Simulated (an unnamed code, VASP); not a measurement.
# Two plane-wave programs on Nb

```
CELL_PARAMETERS angstrom
0.00000 2.10721 2.10721
2.10721 0.00000 2.10721
2.10721 2.10721 0.00000
ATOMIC_POSITIONS crystal
Nb 0.00000 0.00000 0.00000
```

Alike in both runs: functional PBE; k mesh 8 × 8 × 8; occupations gaussian, width 0.1 eV; no spin polarisation.

The unnamed code relaxed the structure, and its values are those at the end. VASP's run is a single point on that final structure, the one shown.

```csv
,VASP,unnamed code
version,VASP 6.6.1,unnamed code
potentials or method,"VASP PAW PBE potentials, release 64 (Nb_sv), cutoff 500 eV","scalar-relativistic, plane waves, PAW"
valence electrons in the cell,13,13
```

```csv
,VASP,unnamed code,unnamed code less VASP
gap on the k mesh at the Fermi level (eV),none,none,-
pressure (GPa),-0.4,0.0,+0.34
```

A gap of «none» marks a metal or a gap that the smearing closes. The functional is the same, so the differences come from potentials, cutoffs and numerics.

How long it took:

|  | unnamed code | VASP |
| --- | --- | --- |
| wall time | 2.8 s | not given |
| run on | 2 threads | 1 core |
| processor | Arm Neoverse V1 | AMD EPYC 9R45 (Zen 5) |
| launch command | `dft run input.yaml --threads 2 --pin off --max-ram 5120MiB --backend cpu --events-out ev --progress --plain --runs-dir out` | `mpirun -np 1 vasp_std > vasp.out` |

Each time is that of a single run on a shared host, so it is rough. The unnamed code's time covers its whole relaxation, of 6 steps. The unnamed code was a development build.
